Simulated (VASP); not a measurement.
# Yb3BP3 (Pm-3m) in VASP: notebook

Runs on Yb3BP3. Level: PBE. Tasks: single point.

Everything below comes from runs of VASP 6.6.1. Logs are shortened: lines on timing, memory, paths and dates and some standing lists are left out, and cuts for length are marked.

## 1. The cell of the first run

The structure is cubic, space group Pm-3m (No. 221). Conventional cell: a = 5.218 Å, b = 5.218 Å, c = 5.218 Å, α = 90.00°, β = 90.00°, γ = 90.00°. Yb (site symmetry 4/mmm) has 2 B at 2.61 Å and 4 P at 2.61 Å within 3.4 Å. B (site symmetry m-3m) has 6 Yb at 2.61 Å within 3.4 Å. Within 3.4 Å of P (site symmetry 4/mmm) lie 4 Yb at 2.61 Å.

## 2. Single point, PBE (20.29 Å³/atom)

INCAR reads:

```
SYSTEM = Yb3BP3
ALGO = Normal
EDIFF = 1E-7
ENCUT = 520
GGA = PE
ISIF = 2
ISMEAR = 0
LASPH = .True.
LCHARG = .False.
LREAL = .False.
LWAVE = .False.
NBANDS = 54
NELM = 100
PREC = Accurate
SIGMA = 0.1
```

KPOINTS reads:

```
k-points
0
Gamma
  8 8 8
  0 0 0
```

POSCAR reads:

```
Yb3BP3
1.0
    5.2176267261      0.0000000000      0.0000000000
    0.0000000000      5.2176267261      0.0000000000
    0.0000000000      0.0000000000      5.2176267261
Yb B P
3 1 3
Direct
    0.5000000000      0.5000000000      0.0000000000
    0.0000000000      0.5000000000      0.5000000000
    0.5000000000      0.0000000000      0.5000000000
    0.5000000000      0.5000000000      0.5000000000
    0.5000000000      0.0000000000      0.0000000000
    0.0000000000      0.5000000000      0.0000000000
    0.0000000000      0.0000000000      0.5000000000
```

Potentials or basis: VASP PAW PBE potentials, release 64 (Yb, B, P).

On the command line:

```bash
$ cat potpaw_PBE.64/Yb/POTCAR potpaw_PBE.64/B/POTCAR potpaw_PBE.64/P/POTCAR > POTCAR
$ mpirun -np 1 vasp_std > vasp.out
```

OUTCAR:

```text
SYSTEM = Yb3BP3
   EDIFF = 1E-7
   ENCUT = 520
   GGA = PE
   ISIF = 2
   ISMEAR = 0
   LASPH = .True.
   LREAL = .False.
   NELM = 100
   PREC = Accurate

 ion  position               nearest neighbor table
   1  0.500  0.500  0.000-   4 2.61   5 2.61   6 2.61   4 2.61   5 2.61   6 2.61   3 3.69   3 3.69
                             3 3.69   2 3.69   3 3.69   2 3.69   2 3.69   2 3.69
   2  0.000  0.500  0.500-   4 2.61   6 2.61   7 2.61   6 2.61   7 2.61   4 2.61   3 3.69   3 3.69
                             1 3.69   1 3.69   3 3.69   1 3.69   1 3.69   3 3.69
   3  0.500  0.000  0.500-   4 2.61   5 2.61   7 2.61   5 2.61   4 2.61   7 2.61   2 3.69   1 3.69
                             2 3.69   1 3.69   1 3.69   2 3.69   1 3.69   2 3.69
   4  0.500  0.500  0.500-   1 2.61   2 2.61   3 2.61   1 2.61   3 2.61   2 2.61
   5  0.500  0.000  0.000-   1 2.61   3 2.61   3 2.61   1 2.61
   6  0.000  0.500  0.000-   1 2.61   2 2.61   2 2.61   1 2.61
   7  0.000  0.000  0.500-   2 2.61   3 2.61   2 2.61   3 2.61

  LATTYP: Found a simple cubic cell.
 ALAT       =     5.2176267261

  Lattice vectors:

 A1 = (   5.2176267261,   0.0000000000,   0.0000000000)
 A2 = (   0.0000000000,   5.2176267261,   0.0000000000)
 A3 = (   0.0000000000,   0.0000000000,   5.2176267261)

Analysis of symmetry for initial positions (statically):
=====================================================================
 Subroutine PRICEL returns:
 Original cell was already a primitive cell.

 Routine SETGRP: Setting up the symmetry group for a
 simple cubic supercell.

 Subroutine GETGRP returns: Found 48 space group operations
 (whereof 48 operations were pure point group operations)
 out of a pool of 48 trial point group operations.

The static configuration has the point symmetry O_h .

Analysis of symmetry for dynamics (positions and initial velocities):
=====================================================================
 Subroutine PRICEL returns:
 Original cell was already a primitive cell.

 Routine SETGRP: Setting up the symmetry group for a
 simple cubic supercell.

 Subroutine GETGRP returns: Found 48 space group operations
 (whereof 48 operations were pure point group operations)
 out of a pool of 48 trial point group operations.

The dynamic configuration has the point symmetry O_h .

 Subroutine INISYM returns: Found 48 space group operations
 (whereof 48 operations are pure point group operations),
 and found     1 'primitive' translations

----------------------------------------------------------------------------------------

[... 110 lines left out ...]
   POTIM  = 0.5000    time-step for ionic-motion
   TEBEG  =    0.0;   TEEND  =   0.0 temperature during run
   PSTRESS=    0.0 pullay stress
   NELECT =      90.0000    total number of electrons
   NUPDOWN=      -1.0000    fix difference up-down
   EMIN   =  10.00;   EMAX   =-10.00  energy-range for DOS
   EFERMI =   0.00;   METHOD = LEGACY
   ISMEAR =     0;   SIGMA  =   0.10  broadening in eV -4-tet -1-fermi 0-gaus
   EFERMI_NEDOS =   21; number of points for ismear=-14 and -15
   IALGO  =     38    algorithm
   IMIX   =      4    mixing-type and parameters
     AMIX     =   0.40;   BMIX     =  1.00
     AMIX_MAG =   1.60;   BMIX_MAG =  1.00
  volume/ion in A,a.u.               =      20.29       136.94
  Fermi-wavevector in a.u.,A,eV,Ry     =   1.406099  2.657142 26.900286  1.977115
  Thomas-Fermi vector in A             =   2.528494
   LORBIT       =      0    0 simple, 1 ext, 2 COOP (PROOUT), +10 PAW based schemes
   GGA     = PE    functional components
   LHFCALC =     F    Hartree Fock is set to
   AEXX    =    0.0000 exact exchange contribution
   IVDW    =     0    specifies the selected vdW correction
   LEPSILON=     F    determine dielectric tensor
   LRPA    =     F    only Hartree local field effects (RPA)
 non-spin polarized calculation
 Gauss-broadening in eV      SIGMA  =   0.10
  energy-cutoff  :      520.00
  volume of cell :      142.04
 maximum number of plane-waves:      3887
 NGX is ok and might be reduce to    40

 number of electron      89.9999945 magnetization

 Free energy of the ion-electron system (eV)
  ---------------------------------------------------
  ext. energy  EPLUGINS =         0.00000000
  ---------------------------------------------------
  free energy    TOTEN  =       -33.35726941 eV

  energy without entropy =      -33.31147198  energy(sigma->0) =      -33.33437069

 E-fermi :   3.0770     XC(G=0): -10.5681

 val. band max:        3.0760879146   @ k =   0.5000   0.2500   0.1250
 cond. band min:       3.0783252100   @ k =   0.1250   0.1250   0.1250
 fundamental gap:      0.0022372955
 Fermi energy:         3.0770363731

 k-point     1 :       0.0000    0.0000    0.0000
  band No.  band energies     occupation
      1     -47.8273      2.00000
      2     -47.8084      2.00000
      3     -47.8084      2.00000
      4     -20.1996      2.00000
      5     -20.1996      2.00000
      6     -20.1996      2.00000
[... 1357 lines left out ...]
     53       8.5448      0.00000
     54       8.8507      0.00000

 [... further k-points ...]

------------------------ aborting loop because EDIFF is reached ----------------------------------------

  FORCE on cell =-STRESS in cart. coord.  units (eV):
  Direction    XX          YY          ZZ          XY          YZ          ZX
  --------------------------------------------------------------------------------------
  -------------------------------------------------------------------------------------
  Total        8.7497800      8.7497800      8.7497800      0.0000000     -0.0000000      0.0000000
  in kB       98.6935329     98.6935329     98.6935329      0.0000000     -0.0000000      0.0000000
  external PRESSURE =      98.6935329 kB  Pullay stress =       0.0000000 kB

 VOLUME and BASIS-vectors are now :
 -----------------------------------------------------------------------------
  energy-cutoff  :      520.00
  volume of cell :      142.04
      direct lattice vectors                 reciprocal lattice vectors
     5.217626726  0.000000000  0.000000000     0.191658019  0.000000000  0.000000000
     0.000000000  5.217626726  0.000000000     0.000000000  0.191658019  0.000000000
     0.000000000  0.000000000  5.217626726     0.000000000  0.000000000  0.191658019

 POSITION                                       TOTAL-FORCE (eV/Angst)
 -----------------------------------------------------------------------------------
      2.60881      2.60881      0.00000         0.000000      0.000000      0.000000
      0.00000      2.60881      2.60881         0.000000      0.000000      0.000000
      2.60881      0.00000      2.60881         0.000000      0.000000      0.000000
      2.60881      2.60881      2.60881         0.000000      0.000000      0.000000
      2.60881      0.00000      0.00000         0.000000      0.000000      0.000000
      0.00000      2.60881      0.00000         0.000000      0.000000      0.000000
      0.00000      0.00000      2.60881         0.000000      0.000000      0.000000
 -----------------------------------------------------------------------------------
    total drift:                               -0.000000     -0.000000     -0.000000

  FREE ENERGIE OF THE ION-ELECTRON SYSTEM (eV)
  ---------------------------------------------------
  free  energy   TOTEN  =       -33.3572694061 eV

  energy  without entropy=      -33.3114719803  energy(sigma->0) =      -33.33437069
```

OSZICAR:

```text
N       E                     dE             d eps       ncg     rms          rms(c)
DAV:   1     0.989218488694E+03    0.98922E+03   -0.26919E+04  5898   0.104E+04
DAV:   2     0.220371953009E+03   -0.76885E+03   -0.72718E+03  6372   0.166E+03
DAV:   3     0.126081937632E+02   -0.20776E+03   -0.19918E+03  5588   0.394E+02
[... 51 lines left out ...]
DAV:  55    -0.333572692261E+02    0.76554E-07   -0.14792E-05  7216   0.415E-02    0.277E-02
DAV:  56    -0.333572688775E+02    0.34862E-06   -0.20810E-06  6462   0.469E-02    0.121E-01
DAV:  57    -0.333572692951E+02   -0.41758E-06   -0.48831E-06  6224   0.627E-02    0.891E-02
DAV:  58    -0.333572692200E+02    0.75022E-07   -0.10115E-06  4794   0.283E-02    0.466E-02
DAV:  59    -0.333572694502E+02   -0.23017E-06   -0.97808E-08  2580   0.172E-02    0.184E-02
DAV:  60    -0.333572694061E+02    0.44136E-07   -0.16930E-07  2852   0.846E-03
   1 F= -.33357269E+02 E0= -.33334371E+02  d E =-.457974E-01
```

Wall time 42 min (1 thread of Intel Xeon 8259CL, shared host); peak memory 0.41 GiB.

What came out:

```yaml
Free_energy: -33.3573 eV
Pressure: 9.9 GPa
Band_gap_on_the_k_mesh: zero (bands 45 and 46 overlap by 1.33 eV)
```

Levels at points of the mesh, in eV from the Fermi level:
| k point | band 41 | band 42 | band 43 | band 44 | band 45 | band 46 | band 47 | band 48 | band 49 | band 50 |
| --- | --- | --- | --- | --- | --- | --- | --- | --- | --- | --- |
| (0.00, 0.00, 0.00) | 0.59 | 0.59 | 0.59 | 0.89 | 0.89 | 0.89 | 0.95 | 0.95 | 0.95 | 2.44 |
| (0.50, 0.00, 0.00) | -0.49 | -0.46 | -0.44 | -0.22 | 0.04 | 0.50 | 0.50 | 1.41 | 1.41 | 1.45 |
| (0.50, 0.50, 0.00) | -0.49 | -0.44 | -0.42 | -0.35 | -0.35 | -0.28 | -0.19 | -0.19 | 1.28 | 4.96 |
| (0.50, 0.50, 0.50) | -0.50 | -0.50 | -0.50 | -0.50 | -0.44 | -0.44 | -0.44 | 0.73 | 0.73 | 6.04 |

Caveat: the cell stands under pressure; spin-orbit coupling is left out, which moves the levels of the heavy elements. Spin polarisation is off, so any magnetic state and its effect on volume and gap are missing.

## 3. Single point, PBE (20.98 Å³/atom)

This run uses another cell than the first one, of 20.98 Å³/atom.

INCAR reads:

```
SYSTEM = Yb3BP3
ALGO = Normal
EDIFF = 1E-6
ENCUT = 520
GGA = PE
ISIF = 2
ISMEAR = 0
LASPH = .TRUE.
LCHARG = .FALSE.
LREAL = .FALSE.
LWAVE = .FALSE.
NBANDS = 54
NELM = 100
PREC = Accurate
SIGMA = 0.1
```

KPOINTS reads:

```
k-points
0
G
  8 8 8
  0 0 0
```

POSCAR, as its differences from that of step 2:

```diff
@@ -2,5 +2,5 @@
 1.0
-    5.2176267261      0.0000000000      0.0000000000
-    0.0000000000      5.2176267261      0.0000000000
-    0.0000000000      0.0000000000      5.2176267261
+    5.2762566528      0.0000000000      0.0000000000
+    0.0000000000      5.2762566528      0.0000000000
+    0.0000000000      0.0000000000      5.2762566528
 Yb B P
```

Potentials or basis: VASP PAW PBE potentials, release 64 (Yb, B, P).

On the command line:

```bash
$ cat potpaw_PBE.64/Yb/POTCAR potpaw_PBE.64/B/POTCAR potpaw_PBE.64/P/POTCAR > POTCAR
$ mpirun -np 1 vasp_std > vasp.out
```

OUTCAR:

```text
SYSTEM = Yb3BP3
   EDIFF = 1E-6
   ENCUT = 520
   GGA = PE
   ISIF = 2
   ISMEAR = 0
   LASPH = .TRUE.
   LREAL = .FALSE.
   NELM = 100
   PREC = Accurate

 ion  position               nearest neighbor table
   1  0.500  0.500  0.000-   4 2.64   5 2.64   6 2.64   4 2.64   5 2.64   6 2.64   3 3.73   3 3.73
                             3 3.73   2 3.73   3 3.73   2 3.73   2 3.73   2 3.73
   2  0.000  0.500  0.500-   4 2.64   6 2.64   7 2.64   6 2.64   7 2.64   4 2.64   3 3.73   3 3.73
                             1 3.73   1 3.73   3 3.73   1 3.73   1 3.73   3 3.73
   3  0.500  0.000  0.500-   4 2.64   5 2.64   7 2.64   5 2.64   4 2.64   7 2.64   2 3.73   1 3.73
                             2 3.73   1 3.73   1 3.73   2 3.73   1 3.73   2 3.73
[... 1583 lines left out ...]
  in kB       63.3927840     63.3927840     63.3927840     -0.0000000     -0.0000000      0.0000000
  external PRESSURE =      63.3927840 kB  Pullay stress =       0.0000000 kB

 VOLUME and BASIS-vectors are now :
 -----------------------------------------------------------------------------
  energy-cutoff  :      520.00
  volume of cell :      146.89
      direct lattice vectors                 reciprocal lattice vectors
     5.276256653  0.000000000  0.000000000     0.189528309  0.000000000  0.000000000
     0.000000000  5.276256653  0.000000000     0.000000000  0.189528309  0.000000000
     0.000000000  0.000000000  5.276256653     0.000000000  0.000000000  0.189528309

 POSITION                                       TOTAL-FORCE (eV/Angst)
 -----------------------------------------------------------------------------------
      2.63813      2.63813      0.00000         0.000000      0.000000      0.000000
      0.00000      2.63813      2.63813         0.000000      0.000000      0.000000
      2.63813      0.00000      2.63813         0.000000      0.000000      0.000000
      2.63813      2.63813      2.63813         0.000000      0.000000      0.000000
      2.63813      0.00000      0.00000         0.000000      0.000000      0.000000
      0.00000      2.63813      0.00000         0.000000      0.000000      0.000000
      0.00000      0.00000      2.63813         0.000000      0.000000      0.000000
 -----------------------------------------------------------------------------------
    total drift:                               -0.000000     -0.000000     -0.000000

  FREE ENERGIE OF THE ION-ELECTRON SYSTEM (eV)
  ---------------------------------------------------
  free  energy   TOTEN  =       -33.6035401989 eV

  energy  without entropy=      -33.5576730641  energy(sigma->0) =      -33.58060663
```

stdout:

```text
POSCAR found type information on POSCAR YbB P
 POSCAR found :  3 types and       7 ions
 scaLAPACK will be used
 LDA part: xc-table for (Slater+PW92), standard interpolation
 POSCAR, INCAR and KPOINTS ok, starting setup
 FFT: planning ... GRIDC
 FFT: planning ... GRID_SOFT
 FFT: planning ... GRID
 WAVECAR not read
 entering main loop
```

Wall time 41 min (1 thread of Intel Xeon 8259CL, shared host); peak memory 0.41 GiB.

Results:

* Free energy: -33.6035 eV
* Pressure: 6.3 GPa
* Band gap on the k mesh: zero (bands 45 and 46 overlap by 1.29 eV)

Levels at points of the mesh, in eV from the Fermi level:
```csv
k point,band 41,band 42,band 43,band 44,band 45,band 46,band 47,band 48,band 49,band 50
"(0.00, 0.00, 0.00)",0.51,0.51,0.51,0.89,0.89,0.89,0.99,0.99,0.99,2.33
"(0.50, 0.00, 0.00)",-0.47,-0.45,-0.44,-0.23,0.03,0.47,0.47,1.34,1.34,1.52
"(0.50, 0.50, 0.00)",-0.48,-0.44,-0.42,-0.35,-0.35,-0.26,-0.18,-0.18,1.22,4.92
"(0.50, 0.50, 0.50)",-0.49,-0.49,-0.49,-0.49,-0.40,-0.40,-0.40,0.71,0.71,5.93
```

Caveat: the cell stands under pressure; spin-orbit coupling is left out, which moves the levels of the heavy elements. Spin polarisation is off, so any magnetic state and its effect on volume and gap are missing.

## 4. Single point, PBE (21.68 Å³/atom)

This run uses another cell than the first one, of 21.68 Å³/atom.

INCAR reads:

```
SYSTEM = Yb3BP3
  ALGO = Normal
  EDIFF = 1E-7
  ENCUT = 520
  GGA = PE
  ISIF = 2
  ISMEAR = 0
  LASPH = .True.
  LCHARG = .False.
  LREAL = .False.
  LWAVE = .False.
  NBANDS = 54
  NELM = 80
  PREC = Accurate
  SIGMA = 0.1
```

KPOINTS reads:

```
k-points
0
Gamma
  8 8 8
  0 0 0
```

POSCAR, as its differences from that of step 3:

```diff
@@ -2,5 +2,5 @@
 1.0
-    5.2762566528      0.0000000000      0.0000000000
-    0.0000000000      5.2762566528      0.0000000000
-    0.0000000000      0.0000000000      5.2762566528
+    5.3336117621      0.0000000000      0.0000000000
+    0.0000000000      5.3336117621      0.0000000000
+    0.0000000000      0.0000000000      5.3336117621
 Yb B P
```

On the command line:

```bash
$ cat potpaw_PBE.64/Yb/POTCAR potpaw_PBE.64/B/POTCAR potpaw_PBE.64/P/POTCAR > POTCAR
$ mpirun -np 1 vasp_std > vasp.out
```

It took 49 min on 1 thread of Intel Xeon 8259CL, shared host; peak memory 0.43 GiB.

Results (log left out):

```
Free energy            : -33.7668 eV
Pressure               : 4.1 GPa
Band gap on the k mesh : zero (bands 45 and 46 overlap by 1.21 eV)
```

Levels at points of the mesh, in eV from the Fermi level:
```csv
k point,band 43,band 44,band 45,band 46,band 47,band 48
"(0.00, 0.00, 0.00)",0.45,0.84,0.84,0.84,1.07,1.07
"(0.50, 0.00, 0.00)",-0.43,-0.23,0.03,0.44,0.44,1.28
"(0.50, 0.50, 0.00)",-0.41,-0.35,-0.35,-0.25,-0.17,-0.17
"(0.50, 0.50, 0.50)",-0.48,-0.47,-0.37,-0.37,-0.37,0.69
```

Caveat: the cell stands under pressure; spin-orbit coupling is left out, which moves the levels of the heavy elements. Spin polarisation is off, so any magnetic state and its effect on volume and gap are missing.

## 5. Single point, PBE (22.37 Å³/atom)

This run uses another cell than the first one, of 22.37 Å³/atom.

INCAR reads:

```
SYSTEM = Yb3BP3
PREC = Accurate
ENCUT = 520
EDIFF = 1E-7
ISMEAR = 0
SIGMA = 0.1
LREAL = .FALSE.
LASPH = .TRUE.
NELM = 80
ALGO = Normal
ISIF = 2
LWAVE = .FALSE.
LCHARG = .FALSE.
GGA = PE
NBANDS = 54
```

KPOINTS reads:

```
Automatic mesh
0
G
  8 8 8
  0 0 0
```

POSCAR, as its differences from that of step 4:

```diff
@@ -2,5 +2,5 @@
 1.0
-    5.3336117621      0.0000000000      0.0000000000
-    0.0000000000      5.3336117621      0.0000000000
-    0.0000000000      0.0000000000      5.3336117621
+    5.3897591699      0.0000000000      0.0000000000
+    0.0000000000      5.3897591699      0.0000000000
+    0.0000000000      0.0000000000      5.3897591699
 Yb B P
```

On the command line:

```bash
$ cat potpaw_PBE.64/Yb/POTCAR potpaw_PBE.64/B/POTCAR potpaw_PBE.64/P/POTCAR > POTCAR
$ mpirun -np 1 vasp_std > vasp.out
```

Run time: 9.5 min. Hardware: 1 thread of AMD EPYC 9R45 (Zen 5), shared host; peak memory 0.38 GiB.

It converged, with:

| Quantity | Value |
| --- | --- |
| Free energy | -33.8590 eV |
| Pressure | 1.8 GPa |
| Band gap on the k mesh | zero (bands 45 and 46 overlap by 1.13 eV) |

Levels at points of the mesh, in eV from the Fermi level:
| k point | band 42 | band 43 | band 44 | band 45 | band 46 | band 47 | band 48 | band 49 |
| --- | --- | --- | --- | --- | --- | --- | --- | --- |
| (0.00, 0.00, 0.00) | 0.38 | 0.38 | 0.79 | 0.79 | 0.79 | 1.15 | 1.15 | 1.15 |
| (0.50, 0.00, 0.00) | -0.44 | -0.42 | -0.24 | 0.02 | 0.42 | 0.42 | 1.23 | 1.23 |
| (0.50, 0.50, 0.00) | -0.43 | -0.40 | -0.35 | -0.35 | -0.23 | -0.17 | -0.17 | 1.11 |
| (0.50, 0.50, 0.50) | -0.47 | -0.47 | -0.46 | -0.34 | -0.34 | -0.34 | 0.67 | 0.67 |

Caveat: spin-orbit coupling is left out, which moves the levels of the heavy elements.

## 6. Summary

```tsv
cell	gap on the mesh (eV)	pressure (GPa)
a = 5.218 Å, 7 atoms	none	9.9
a = 5.276 Å, 7 atoms	none	6.3
a = 5.334 Å, 7 atoms	none	4.1
a = 5.390 Å, 7 atoms	none	1.8
```

Alike in all rows: task single point; level PBE; potentials or basis VASP PAW PBE potentials, release 64 (Yb, B, P); no spin polarisation; k mesh 8 × 8 × 8; cutoff (eV) 520; smearing gaussian 0.1 eV.

Caveats: spin-orbit coupling is left out, which moves the levels of the heavy elements; the cell stands under pressure (at least some runs).

Absolute energies hang on the potentials; compare differences alone.
